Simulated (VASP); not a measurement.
# ZnInO (P4/nmm) in VASP: a series of runs, part 2 of 2

VASP 6.6.1. The steps go on from the part before.

### 3 Single point, PBE, collinear spin, ferromagnetic start

This run uses another cell than the first one, of 20.95 Å³/atom.

File INCAR:

```
SYSTEM = ZnInO
PREC = Accurate
ENCUT = 520
EDIFF = 1E-6
ISMEAR = 0
SIGMA = 0.1
LREAL = .FALSE.
LASPH = .TRUE.
NELM = 150
ALGO = Normal
ISIF = 2
LWAVE = .FALSE.
LCHARG = .TRUE.
ISPIN = 2
MAGMOM = 0 0 0 0 1 1
LORBIT = 11
GGA = PE
LELF = .TRUE.
LVHAR = .TRUE.
NBANDS = 44
```

File KPOINTS:

```
regular mesh
0
G
  4 4 2
  0 0 0
```

File POSCAR:

```
ZnInO
1.0
    3.8395578032      0.0000000000      0.0000000000
    0.0000000000      3.8395578032      0.0000000000
    0.0000000000      0.0000000000      8.5283635314
Zn In O
2 2 2
Direct
    0.0000000000      0.0000000000      0.0000000000
    0.5000000000      0.5000000000      0.0000000000
    0.0000000000      0.5000000000      0.3757037307
    0.5000000000      0.0000000000      0.6242962693
    0.0000000000      0.5000000000      0.9246128495
    0.5000000000      0.0000000000      0.0753871505
```

Potentials or basis: VASP PAW PBE potentials, release 64 (Zn, In_d, O).

Started as:

```
> cat potpaw_PBE.64/Zn/POTCAR potpaw_PBE.64/In_d/POTCAR potpaw_PBE.64/O/POTCAR > POTCAR
> mpirun -np 1 vasp_std > vasp.out
```

OUTCAR:

```text
SYSTEM = ZnInO
   PREC = Accurate
   ENCUT = 520
   EDIFF = 1E-6
   ISMEAR = 0
   LREAL = .FALSE.
   LASPH = .TRUE.
   NELM = 150
   ISIF = 2
   ISPIN = 2
   LORBIT = 11
   GGA = PE

 ion  position               nearest neighbor table
   1  0.000  0.000  0.000-   5 2.02   6 2.02   5 2.02   6 2.02   2 2.71   2 2.71   2 2.71   2 2.71

   2  0.500  0.500  0.000-   5 2.02   6 2.02   6 2.02   5 2.02   1 2.71   1 2.71   1 2.71   1 2.71

   3  0.000  0.500  0.376-   4 3.44   4 3.44   4 3.44   4 3.44
   4  0.500  0.000  0.624-   3 3.44   3 3.44   3 3.44   3 3.44
   5  0.000  0.500  0.925-   1 2.02   2 2.02   1 2.02   2 2.02
   6  0.500  0.000  0.075-   1 2.02   2 2.02   2 2.02   1 2.02

  LATTYP: Found a simple tetragonal cell.
 ALAT       =     3.8395578032
 C/A-ratio  =     2.2211837843

  Lattice vectors:

 A1 = (   3.8395578032,   0.0000000000,   0.0000000000)
 A2 = (   0.0000000000,   3.8395578032,   0.0000000000)
 A3 = (   0.0000000000,   0.0000000000,   8.5283635314)

Analysis of symmetry for initial positions (statically):
=====================================================================
 Subroutine PRICEL returns:
 Original cell was already a primitive cell.

 Routine SETGRP: Setting up the symmetry group for a
 simple tetragonal supercell.

 Subroutine GETGRP returns: Found 16 space group operations
 (whereof  8 operations were pure point group operations)
 out of a pool of 16 trial point group operations.

The static configuration has the point symmetry D_2d.
 The point group associated with its full space group is D_4h.

Analysis of symmetry for dynamics (positions and initial velocities):
=====================================================================
 Subroutine PRICEL returns:
 Original cell was already a primitive cell.

 Routine SETGRP: Setting up the symmetry group for a
 simple tetragonal supercell.

 Subroutine GETGRP returns: Found 16 space group operations
 (whereof  8 operations were pure point group operations)
 out of a pool of 16 trial point group operations.

The dynamic configuration has the point symmetry D_2d.
 The point group associated with its full space group is D_4h.

Analysis of structural, dynamic, and magnetic symmetry:
=====================================================================
 Subroutine PRICEL returns:
 Original cell was already a primitive cell.

 Routine SETGRP: Setting up the symmetry group for a
 simple tetragonal supercell.

 Subroutine GETGRP returns: Found 16 space group operations
 (whereof  8 operations were pure point group operations)
 out of a pool of 16 trial point group operations.

The overall configuration has the point symmetry D_2d.
 The point group associated with its full space group is D_4h.

 Subroutine INISYM returns: Found 16 space group operations
 (whereof  8 operations are pure point group operations),
 and found     1 'primitive' translations

----------------------------------------------------------------------------------------

                                     Primitive cell

  volume of cell :     125.7269

  direct lattice vectors                    reciprocal lattice vectors
     3.839557803  0.000000000  0.000000000     0.260446659  0.000000000  0.000000000
[... 88 lines left out ...]
   ISYM   =      2    0-nonsym 1-usesym 2-fastsym
   POTIM  = 0.5000    time-step for ionic-motion
   TEBEG  =    0.0;   TEEND  =   0.0 temperature during run
   PSTRESS=    0.0 pullay stress
   NELECT =      62.0000    total number of electrons
   NUPDOWN=      -1.0000    fix difference up-down
   EMIN   =  10.00;   EMAX   =-10.00  energy-range for DOS
   EFERMI =   0.00;   METHOD = LEGACY
   ISMEAR =     0;   SIGMA  =   0.10  broadening in eV -4-tet -1-fermi 0-gaus
   EFERMI_NEDOS =   21; number of points for ismear=-14 and -15
   IALGO  =     38    algorithm
   IMIX   =      4    mixing-type and parameters
     AMIX     =   0.40;   BMIX     =  1.00
     AMIX_MAG =   1.60;   BMIX_MAG =  1.00
  volume/ion in A,a.u.               =      20.95       141.41
  Fermi-wavevector in a.u.,A,eV,Ry     =   1.293390  2.444152 22.760595  1.672857
  Thomas-Fermi vector in A             =   2.425038
   LORBIT       =     11    0 simple, 1 ext, 2 COOP (PROOUT), +10 PAW based schemes
   GGA     = PE    functional components
   LHFCALC =     F    Hartree Fock is set to
   AEXX    =    0.0000 exact exchange contribution
   IVDW    =     0    specifies the selected vdW correction
   LEPSILON=     F    determine dielectric tensor
   LRPA    =     F    only Hartree local field effects (RPA)
 spin polarized calculation
 Gauss-broadening in eV      SIGMA  =   0.10
  energy-cutoff  :      520.00
  volume of cell :      125.73
 maximum number of plane-waves:      3415
 NGX is ok and might be reduce to    30
   NGX = 15   NGY = 15   NGZ = 31

 number of electron      62.0000002 magnetization      -0.0229152

 number of electron      62.0000002 magnetization       0.0020401

 Free energy of the ion-electron system (eV)
  ---------------------------------------------------
  ext. energy  EPLUGINS =         0.00000000
  ---------------------------------------------------
  free energy    TOTEN  =       -20.56498420 eV

  energy without entropy =      -20.54338794  energy(sigma->0) =      -20.55418607

 E-fermi :   3.4591     XC(G=0):  -9.3853

 val. band max:        3.4261707458   @ k =   0.5000   0.2500   0.0000
 cond. band min:       3.4938327357   @ k =   0.2500   0.0000   0.0000
 fundamental gap:      0.0676619900
 Fermi energy:         3.4590996783

 spin component 1

 k-point     1 :       0.0000    0.0000    0.0000
  band No.  band energies     occupation
      1     -16.0124      1.00000
      2     -15.1030      1.00000
      3     -11.0860      1.00000
      4     -11.0802      1.00000
      5     -11.0514      1.00000
      6     -11.0514      1.00000
[... 541 lines left out ...]
     42       9.8225      0.00000
     43      11.0255      0.00000
 Fermi energy:         3.4590996783

 spin component 2

 k-point     1 :       0.0000    0.0000    0.0000
  band No.  band energies     occupation
      1     -16.0123      1.00000
      2     -15.1029      1.00000
      3     -11.0860      1.00000
      4     -11.0801      1.00000
      5     -11.0514      1.00000
      6     -11.0514      1.00000
[... 541 lines left out ...]
     42       9.8229      0.00000
     43      11.0262      0.00000
 [bands above 43 left out]

------------------------ aborting loop because EDIFF is reached ----------------------------------------

  FORCE on cell =-STRESS in cart. coord.  units (eV):
  Direction    XX          YY          ZZ          XY          YZ          ZX
  --------------------------------------------------------------------------------------
  -------------------------------------------------------------------------------------
  Total        0.3239330      0.3239330      0.2532298      0.0000000      0.0000000      0.0000000
  in kB        4.1279807      4.1279807      3.2269869      0.0000000      0.0000000      0.0000000
  external PRESSURE =       3.8276494 kB  Pullay stress =       0.0000000 kB

 VOLUME and BASIS-vectors are now :
 -----------------------------------------------------------------------------
  energy-cutoff  :      520.00
  volume of cell :      125.73
      direct lattice vectors                 reciprocal lattice vectors
     3.839557803  0.000000000  0.000000000     0.260446659  0.000000000  0.000000000
     0.000000000  3.839557803  0.000000000     0.000000000  0.260446659  0.000000000
     0.000000000  0.000000000  8.528363531     0.000000000  0.000000000  0.117255790

 POSITION                                       TOTAL-FORCE (eV/Angst)
 -----------------------------------------------------------------------------------
      0.00000      0.00000      0.00000         0.000000      0.000000     -0.000000
      1.91978      1.91978      0.00000        -0.000000      0.000000     -0.000000
      0.00000      1.91978      3.20414         0.000000      0.000000     -0.027147
      1.91978      0.00000      5.32423         0.000000      0.000000      0.027147
      0.00000      1.91978      7.88543         0.000000      0.000000     -0.030305
      1.91978      0.00000      0.64293         0.000000      0.000000      0.030305
 -----------------------------------------------------------------------------------
    total drift:                                0.000000      0.000000      0.000000

  FREE ENERGIE OF THE ION-ELECTRON SYSTEM (eV)
  ---------------------------------------------------
  free  energy   TOTEN  =       -20.5649841968 eV

  energy  without entropy=      -20.5433879445  energy(sigma->0) =      -20.55418607

 total charge

# of ion       s       p       d       tot
------------------------------------------
    1        0.458   0.433   9.889  10.780
    2        0.458   0.433   9.889  10.780
    3        1.079   0.340   9.833  11.252
    4        1.079   0.340   9.833  11.252
    5        1.571   3.394   0.000   4.964
    6        1.571   3.394   0.000   4.964
--------------------------------------------------
tot          6.217   8.333  39.443  53.993

 magnetization (x)

# of ion       s       p       d       tot
------------------------------------------
    1        0.000   0.000   0.000   0.000
    2        0.000   0.000   0.000   0.000
    3        0.000   0.000   0.000   0.000
    4        0.000   0.000   0.000   0.000
    5        0.000   0.000   0.000   0.000
    6        0.000   0.000   0.000   0.000
--------------------------------------------------
tot          0.000   0.000   0.000   0.000
```

It took 70 s on 1 thread of AMD EPYC 9R45 (Zen 5), shared host; peak memory 0.29 GiB.

What came out:

| Property | Result |
| --- | --- |
| Free energy | -20.5650 eV |
| Pressure | 0.4 GPa |
| Largest force | 0.030 eV/Å |
| Band gap on the k mesh | zero (filled and empty bands overlap) |
| Net moment | 0.00 μB per cell |
| Valence electrons inside the program's atomic spheres | Zn 10.78; In 11.25; O 4.96 |

Forces in eV/Å, atoms in the order of the input:
```
Zn   0.000  0.000  0.000
Zn   0.000  0.000  0.000
In   0.000  0.000 -0.027
In   0.000  0.000  0.027
O    0.000  0.000 -0.030
O    0.000  0.000  0.030
```

Stress tensor (GPa, compression positive):
```
0.41 0.00 0.00
0.00 0.41 0.00
0.00 0.00 0.32
```

Levels at points of the mesh, in eV from the Fermi level:
Spin up:
```
           k point  band 29  band 30  band 31  band 32  band 33  band 34
(0.00, 0.00, 0.00)    -2.85    -2.10    -1.02     3.19     3.19     3.33
(0.50, 0.00, 0.00)    -2.60    -2.60    -0.43    -0.43     2.48     2.48
(0.50, 0.50, 0.00)    -2.69    -2.69    -0.95    -0.95     2.15     2.15
(0.00, 0.00, 0.50)    -2.85    -2.85     0.76     0.82     3.16     3.16
(0.50, 0.00, 0.50)    -2.64    -2.64    -0.43    -0.43     2.51     2.51
(0.50, 0.50, 0.50)    -2.75    -2.75    -0.89    -0.89     1.85     1.85
```
Spin down:
```tsv
k point	band 27	band 28	band 29	band 30	band 31	band 32	band 33	band 34	band 35	band 36
(0.00, 0.00, 0.00)	-3.67	-2.85	-2.85	-2.10	-1.02	3.19	3.19	3.33	3.38	3.48
(0.50, 0.00, 0.00)	-3.58	-3.58	-2.60	-2.60	-0.43	-0.43	2.48	2.48	4.59	4.59
(0.50, 0.50, 0.00)	-2.92	-2.92	-2.69	-2.69	-0.95	-0.95	2.15	2.15	2.18	2.18
(0.00, 0.00, 0.50)	-3.58	-3.08	-2.85	-2.85	0.76	0.82	3.16	3.16	3.35	4.97
(0.50, 0.00, 0.50)	-3.58	-3.58	-2.64	-2.64	-0.43	-0.43	2.52	2.52	4.18	4.18
(0.50, 0.50, 0.50)	-2.81	-2.81	-2.75	-2.75	-0.89	-0.89	1.85	1.85	2.36	2.36
```

Caveat: the k points lie up to 0.41 Å⁻¹ apart, too coarse for converged energies and pressures of a metal; spin-orbit coupling is left out, which moves the levels of the heavy elements.

### 4 Single point, PBE

This run uses another cell than the first one, of 19.68 Å³/atom.

File INCAR:

```
SYSTEM = ZnInO
  PREC = Accurate
  ENCUT = 520
  EDIFF = 1E-7
  ISMEAR = 0
  SIGMA = 0.1
  LREAL = .False.
  LASPH = .True.
  NELM = 100
  ALGO = Normal
  ISIF = 2
  LWAVE = .False.
  LCHARG = .False.
  GGA = PE
  NBANDS = 40
```

File KPOINTS:

```
regular mesh
0
Gamma
  10 10 6
  0 0 0
```

File POSCAR:

```
ZnInO
1.0
    3.9669340362      0.0000000000      0.0000000000
    0.0000000000      3.9669340362      0.0000000000
    0.0000000000      0.0000000000      7.5019088475
Zn In O
2 2 2
Direct
    0.0000000000      0.0000000000      0.0000000000
    0.5000000000      0.5000000000      0.0000000000
    0.0000000000      0.5000000000      0.4192958686
    0.5000000000      0.0000000000      0.5807041314
    0.0000000000      0.5000000000      0.9369279450
    0.5000000000      0.0000000000      0.0630720550
```

Started as:

```
> cat potpaw_PBE.64/Zn/POTCAR potpaw_PBE.64/In_d/POTCAR potpaw_PBE.64/O/POTCAR > POTCAR
> mpirun -np 1 vasp_std > vasp.out
```

Wall time 3.3 min (1 thread of AMD EPYC 9R45 (Zen 5), shared host); peak memory 0.42 GiB.

Results (log left out):

- Free energy: -20.8478 eV
- Pressure: 0.3 GPa
- Largest force: 0.049 eV/Å
- Band gap on the k mesh: zero (bands 31 and 32 overlap by 3.42 eV)

Forces on the atoms (eV/Å):
```
Zn   0.000  0.000  0.000
Zn   0.000  0.000  0.000
In   0.000  0.000  0.000
In   0.000  0.000  0.000
O    0.000  0.000 -0.049
O    0.000  0.000  0.049
```

Stress tensor (GPa, compression positive):
```
 0.55  0.00  0.00
 0.00  0.55  0.00
 0.00  0.00 -0.06
```

Levels at points of the mesh, in eV from the Fermi level:
```
           k point  band 29  band 30  band 31  band 32  band 33  band 34
(0.00, 0.00, 0.00)    -2.99    -1.46    -0.37     1.66     1.66     2.63
(0.50, 0.00, 0.00)    -2.68    -2.68     0.22     0.22     2.94     2.94
(0.50, 0.50, 0.00)    -2.01    -2.01    -1.98    -1.98     2.37     2.37
(0.00, 0.00, 0.50)    -2.99    -2.83     1.43     1.62     1.62     2.00
(0.50, 0.00, 0.50)    -2.58    -2.58     0.07     0.07     3.05     3.05
(0.50, 0.50, 0.50)    -2.51    -2.51    -1.55    -1.55     1.77     1.77
```

Caveat: spin-orbit coupling is left out, which moves the levels of the heavy elements.

### 5 The runs side by side

| task | spin | cell | k mesh | cutoff (eV) | gap on the mesh (eV) | pressure (GPa) | largest force (eV/Å) |
| --- | --- | --- | --- | --- | --- | --- | --- |
| relaxation of cell and atoms | off | relaxed from a = 3.870, b = 3.870, c = 7.339 Å, 6 atoms, atomic positions A | 4 × 4 × 4 | 600 | none | 0.0 | 0.04 |
| single point | collinear, ferromagnetic start | a = 3.840, b = 3.840, c = 8.528 Å, 6 atoms, atomic positions B | 4 × 4 × 2 | 520 | none | 0.4 | 0.03 |
| single point | off | a = 3.967, b = 3.967, c = 7.502 Å, 6 atoms, atomic positions C | 10 × 10 × 6 | 520 | none | 0.3 | 0.05 |

Alike in all rows: level PBE; potentials or basis VASP PAW PBE potentials, release 64 (Zn, In_d, O); smearing gaussian 0.1 eV.

Caveats: some runs use coarse meshes; spin-orbit coupling is left out, which moves the levels of the heavy elements; a cell axis changed by over 15 % at a fixed basis, so the end point is rough (at least some runs).

Absolute energies hang on the potentials; compare differences alone.

The gap in the log of VASP goes by the Fermi energy; the results here count the filled bands.